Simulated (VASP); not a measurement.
NaAl2O3:

```xyz
6
Lattice="3.5190 0.0000 0.0000 0.0000 3.5190 0.0000 0.0000 0.0000 6.5787" Properties=species:S:1:pos:R:3 pbc="T T T"
Na    1.7595    1.7595    3.3952
Al    1.7595    1.7595    0.4242
Al    0.0000    0.0000    5.4713
O     0.0000    0.0000    3.7932
O     0.0000    1.7595    6.2727
O     1.7595    0.0000    6.2727
```

The cell was generated, and may not be a known phase.

Base run:

* Program: VASP 6.6.1
* Functional: PBE
* Potentials or basis: VASP PAW PBE potentials, release 64 (Na_pv, Al, O)
* Cutoff: 600 eV
* k mesh: 6 × 6 × 4
* Occupations: gaussian, width 0.1 eV
* Spin: no spin polarisation

Its results: pressure 2.4 GPa; largest force 0.302 eV/Å.

Question: The run is repeated on the same cell with these changes: spin from no spin polarisation to collinear spin, ferromagnetic start; further incar settings from ALGO = Normal; EDIFF = 1e-06; NBANDS = 24 to ALGO = Normal; EDIFF = 1e-06; NBANDS = 28. What comes out?

Answer: Pressure 2.7 GPa; net moment 0.95 μB per cell; site moments Na +0.02; Al +0.18, +0.00; O +0.04, +0.05 (each value once) μB; largest force 0.429 eV/Å.

Caveats: the stress differs along the axes, from -0 to 8 GPa (at least some runs); an odd number of electrons without spin polarisation forces a metal (at least some runs); a magnetic or distorted state may lie lower (at least some runs); the stress differs along the axes, from 1 to 6 GPa (at least some runs); a moment this small can come from the mesh or the smearing (at least some runs).

Cost: of two timed runs behind this (PBE single point; inputs of 6 atoms), the shorter took 51 s of wall time and the longer 95 s, on one MPI rank of Intel Xeon (Emerald Rapids) or virtual AMD Turin. Launch command: `mpirun -np 1 vasp_std > vasp.out`. The hosts were shared, so the times are rough.
